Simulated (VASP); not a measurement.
Here is a VASP 6.6.1 calculation.

File POSCAR:

```
InAs
1.0
   -0.0961747055      3.0500534818      3.0500534818
    3.0500534818     -0.0961747055      3.0500534818
    3.0500534818      3.0500534818     -0.0961747055
In As
1 1
Direct
   -0.0025179149     -0.0025179149     -0.0025179149
    0.2525179149      0.2525179149      0.2525179149
```

INCAR.step1

```
SYSTEM = InAs
PREC = Accurate ; ENCUT = 560
ISMEAR = -1 ; SIGMA = 0.02
LREAL = .False. ; LASPH = .True.
NELM = 120 ; NBANDS = 21
GGA = PE ; ALGO = Normal
EDIFF = 1E-5 ; LWAVE = .True.
LCHARG = .False. ; GGA_COMPAT = .False.
```

File INCAR.step2:

```
SYSTEM = InAs
PREC = Accurate ; ENCUT = 560
EDIFF = 1E-6 ; ISMEAR = -1
SIGMA = 0.02 ; LREAL = .False.
LASPH = .True. ; NELM = 120
ALGO = Normal ; ISIF = 2
LWAVE = .False. ; LCHARG = .False.
METAGGA = R2SCAN ; LMIXTAU = .True.
NBANDS = 21 ; ISTART = 1
GGA_COMPAT = .False.
```

KPOINTS

```
Automatic mesh
0
Gamma
  8 8 8
  0 0 0
```

Potentials or basis: VASP PAW PBE potentials, release 64 (In_d, As_d).

Command:

```bash
$ cat potpaw_PBE.64/In_d/POTCAR potpaw_PBE.64/As_d/POTCAR > POTCAR
$ cp INCAR.step1 INCAR
$ mpirun -np 1 vasp_std > vasp.out
$ cp INCAR.step2 INCAR
$ mpirun -np 1 vasp_std > vasp.out
```

(1) Predict the largest force.

(2) What does it give for the band gap on the k mesh?

(3) What does it give for the pressure?

## Answers

(1) 0.008 eV/Å.

(2) 0.23 eV (least direct gap 0.29 eV).

(3) -2.2 GPa.

Caveat: the cell differs from its parent crystal (epitaxial 111 strain +3.0%); semilocal functionals underestimate gaps, and a narrow one can read as zero; the PAW data sets were made with another functional, which shifts forces and pressure a little; spin-orbit coupling is left out, which moves the levels of the heavy elements.

The r2SCAN single point behind this (2 atoms in its input) needed 2.4 min of wall time on one MPI rank of Intel Xeon 6975P-C (Granite Rapids). The host was shared with other jobs.
